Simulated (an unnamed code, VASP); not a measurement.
# OsI3 in VASP and in the unnamed code

```
CELL_PARAMETERS angstrom
5.53703 0.00000 0.00000
0.00000 5.53703 0.00000
0.00000 0.00000 5.53703
ATOMIC_POSITIONS crystal
Os 0.00000 0.00000 0.00000
I 0.50000 0.00000 0.00000
I 0.00000 0.00000 0.50000
I 0.00000 0.50000 0.00000
```

Alike in both runs: task single point; functional PBE; k mesh 6 × 6 × 6; occupations gaussian, width 0.05 eV; collinear spin; Hubbard terms Os d U = 2.0 eV.

|  | VASP | unnamed code |
| --- | --- | --- |
| version | VASP 6.6.1 | unnamed code |
| potentials or method | VASP PAW PBE potentials, release 64 (Os, I) | scalar-relativistic, plane waves, PAW |
| plane-wave cutoff (eV) | 520 | 420 |
| valence electrons in the cell | 29 | 67 |

```csv
,VASP,unnamed code,unnamed code less VASP
gap on the k mesh at the Fermi level (eV),none,none,-
pressure (GPa),0.7,0.0,-0.72
net moment per atom (μB),0.77,0.66,-0.114
size of the moment on the site where the two differ most (μB),2.56,1.76,-0.794
```

The net moments are unlike, so the other rows may belong to different states. Site moments also hang on the region over which each program counts them. The programs project onto different local orbitals, so the same U acts differently, and such runs can settle in different states. A gap of «none» marks a metal or a gap that the smearing closes. VASP's potentials hold 29 valence electrons a cell and the unnamed code's 67, so a difference there can come from the potentials and not from the codes. The unnamed code's warnings: filled band counts differ across k points, stability check not made, xc potential rough in thin density.

Spin-orbit coupling is off throughout.

How long it took:

|  | VASP | unnamed code |
| --- | --- | --- |
| wall time | not given | 53 s |
| run on | 1 core | 2 threads |
| processor | Intel Xeon 6975P-C (Granite Rapids) | Arm Neoverse V2 |
| launch command | `mpirun -np 1 vasp_std > vasp.out` | `dft run input.yaml --threads 2 --pin off --max-ram 2662MiB --backend cpu --events-out ev --progress --plain --runs-dir out` |

Each time is that of a single run on a shared host, so it is rough. A run may also have computed things that aren't shown. The unnamed code was a development build.
